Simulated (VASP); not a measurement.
Input of a VASP 6.6.1 run:

File INCAR:

```
SYSTEM = Ni
  ALGO = Normal
  EDIFF = 1E-8
  ENCUT = 520
  GGA = PE
  ISIF = 2
  ISMEAR = -1
  ISPIN = 2
  LASPH = .True.
  LCHARG = .False.
  LEFG = .True.
  LMAXMIX = 4
  LORBIT = 11
  LREAL = .False.
  LWAVE = .False.
  MAGMOM = 1.5
  NBANDS = 15
  NELM = 150
  PREC = Accurate
  SIGMA = 0.08
```

File KPOINTS:

```
k-points
0
Gamma
  18 18 18
  0 0 0
```

The input POSCAR:

```
Ni
1.0
   -1.3871173401      1.3871173401      1.4289382394
    1.3871173401     -1.3871173401      1.4289382394
    1.3871173401      1.3871173401     -1.4289382394
Ni
1
Direct
    0.0000000000      0.0000000000      0.0000000000
```

Potentials or basis: VASP PAW PBE potentials, release 64 (Ni).

Run with:

```console
$ cat potpaw_PBE.64/Ni/POTCAR > POTCAR
$ mpirun -np 1 vasp_std > vasp.out
```

Question: Predict the pressure.

Answer: -0.1 GPa.

Question: Predict the net moment.

Answer: 0.56 μB per cell.

Question: Predict the site moments.

Answer: Ni +0.57 μB.

Electric field gradients, principal values (V/Å²):
| atom | least | middle | greatest (by size) |
| --- | --- | --- | --- |
| 1 Ni | 1.835 | 1.841 | -3.676 |

Caveat: without QUAD_EFG the Cq values of the log hold for a quadrupole moment of 1 mb, not for the nuclei.

Run time: the VASP run behind this took 2 min on one MPI rank of Intel Xeon 6975P-C. The host was shared, so the time is rough.
